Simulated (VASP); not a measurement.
Wanted: the native input for a VASP 6.6.1 run.

```yaml
Task: single point
Functional: PBE
Potentials_or_basis: VASP PAW PBE potentials, release 64 (Ni, O)
Cutoff: 520 eV
k_mesh: 10 × 10 × 5
Occupations: gaussian, width 0.05 eV
Spin: collinear spin, antiferromagnetic start
Starting_moments: "[1.85, -1.85, 0.0, 0.0] μB"
Hubbard_terms: Ni d U = 6.2 eV
Dipole_correction: no
Further_INCAR_settings: ALGO = Normal; EDIFF = 1e-06; NBANDS = 28
```

The structure of NiO lies in POSCAR:

```
NiO
1.0
    0.0000000000      2.1118974721      2.1118974721
    2.1118974721      0.0000000000      2.1118974721
    4.2208263239      4.2208263239      0.0029686203
Ni O
2 2
Direct
    0.0000000000      0.0000000000      0.0000000000
    0.0000000000      0.0000000000      0.5000000000
    0.5000000045      0.5000000045      0.2499999932
    0.4999999955      0.4999999955      0.7500000068
```

These files were run (other wordings do the same):

INCAR

```
SYSTEM = NiO
PREC     = Accurate       ! precision mode
ENCUT    = 520            ! plane-wave cutoff, eV
EDIFF    = 1E-6           ! SCF threshold, eV
ISMEAR   = 0              ! smearing method
SIGMA    = 0.05           ! smearing width, eV
LREAL    = .False.        ! projectors in reciprocal space
LASPH    = .True.         ! aspherical terms in the spheres
NELM     = 150            ! most SCF steps
ALGO     = Normal         ! electronic algorithm
ISIF     = 2              ! what is computed and relaxed
LWAVE    = .False.        ! write WAVECAR
LCHARG   = .False.        ! write CHGCAR
ISPIN    = 2              ! spin polarisation
MAGMOM   = 1.85 -1.85 0 0 ! initial moments
LORBIT   = 11             ! projections on sites
LMAXMIX  = 4              ! l up to which the mixer works
LDAU     = .True.         ! DFT+U
LDAUTYPE = 2            
LDAUL    = 2 -1           ! shell
LDAUU    = 6.2 0          ! U, eV
LDAUJ    = 0 0          
LDAUPRINT= 1            
GGA      = PE             ! functional
NBANDS   = 28             ! bands
```

KPOINTS

```
regular mesh
0
Gamma
  10 10 5
  0 0 0
```

Potentials or basis: VASP PAW PBE potentials, release 64 (Ni, O).

Command:

```bash
$ cat potpaw_PBE.64/Ni/POTCAR potpaw_PBE.64/O/POTCAR > POTCAR
$ mpirun -np 1 vasp_std > vasp.out
```

It gave:

```json
{
 "Pressure": "-4.9 GPa",
 "Band gap on the k mesh": "3.22 eV",
 "Net moment": "0.00 μB per cell",
 "Site moments": "Ni +1.75, -1.75; O +0.00 μB",
 "Valence electrons inside the program's atomic spheres": "Ni 8.95; O 5.01"
}
```

Caveat: the cell stands under tension.

Run time: 56 s on 1 thread of Intel(R) Xeon(R) 6975P-C (Granite Rapids), with other jobs on the host, peak memory 0.24 GiB.
